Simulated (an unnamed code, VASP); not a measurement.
**Two plane-wave programs on Zn2GeN**

Contents of INCAR:

```
ALGO     = Normal         # electronic algorithm
EDIFF    = 1E-6           # SCF threshold, eV
EDIFFG   = -0.04          # ionic threshold
ENCUT    = 600            # plane-wave cutoff, eV
GGA      = PE             # functional
IBRION   = 2              # ionic algorithm
ISIF     = 3              # what is computed and relaxed
ISMEAR   = 0              # smearing method
LASPH    = True           # aspherical terms in the spheres
LCHARG   = False          # write CHGCAR
LREAL    = False          # projectors in reciprocal space
LWAVE    = False          # write WAVECAR
NELM     = 80             # most SCF steps
NSW      = 90             # ionic steps
PREC     = Accurate       # precision mode
SIGMA    = 0.1            # smearing width, eV
```

KPOINTS

```
k-points
0
Gamma
  6 6 4
```

File POSCAR:

```
Zn2GeN
1.0
    3.8930753500      0.0000000000      0.0000000000
   -1.9465376700      3.3715021500      0.0000000000
    0.0000000000      0.0000000000      4.3932189300
Zn Ge N
2 1 1
Direct
    0.6666666700      0.3333333300      0.5000000000
    0.3333333300      0.6666666700      0.5000000000
    0.3333333300      0.6666666700      0.0000000000
    0.0000000000      0.0000000000      0.5000000000
```

Input for the unnamed code:

```yaml
crystal:
  lattice:
    - [3.89307535, 0.0, 0.0]
    - [-1.94653767, 3.37150215, 0.0]
    - [0.0, 0.0, 4.39321893]
  atoms:
    - { symbol: Zn, position: [0.66666667, 0.33333333, 0.5] }
    - { symbol: Zn, position: [0.33333333, 0.66666667, 0.5] }
    - { symbol: Ge, position: [0.33333333, 0.66666667, 0.0] }
    - { symbol: "N", position: [0.0, 0.0, 0.5] }
basis:
  ecutwfc: 420
kpoints:
  mp_grid: { grid: [6, 6, 4] }
hamiltonian:
  xc: pbe
scf:
  occupations: { method: gaussian, width: 0.1 }
  lower_state_search: "off"
output:
  forces: true
  stress: true
  eigenvalues: true
relax:
  adjacent_minimum: "off"
  f_tol: 0.04
  max_steps: 70
  cell: { stress_tol: 0.4 }
```

Alike in both runs: task relaxation of cell and atoms; functional PBE; k mesh 6 × 6 × 4; occupations gaussian, width 0.1 eV; no spin polarisation.

|  | VASP | unnamed code |
| --- | --- | --- |
| version | VASP 6.6.1 | unnamed code |
| potentials or method | VASP PAW PBE potentials, release 64 (Zn, Ge_d, N), cutoff 600 eV | scalar-relativistic, plane waves, PAW |
| valence electrons in the cell | 43 | 43 |

The unnamed code gave:

```
gap on the k mesh at the Fermi level, each at its own relaxed structure (eV) : none
relaxed volume (Å³/atom)                                                     : 17.71
relaxed cell length with the largest relative difference (Å)                 : 5.017
```

**Question.** Which values does VASP return?

**Answer.** gap on the k mesh at the Fermi level, each at its own relaxed structure (eV): none; relaxed volume (Å³/atom): 17.82; relaxed cell length with the largest relative difference (Å): 5.030.

A gap of «none» marks a metal or a gap that the smearing closes.

Noted on VASP's run: the volume moved by over 15 %.

Cost of the runs:

- unnamed code: 36 s of wall time on 1 thread of an Arm Neoverse V1, started by `dft run input.yaml --threads 1 --pin off --max-ram 2560MiB --backend cpu --events-out ev --progress --plain --runs-dir out`.

Each time is that of a single run on a host shared with other jobs, which can slow it. The unnamed code's time covers its whole relaxation, of 8 steps. The unnamed code was a development build.
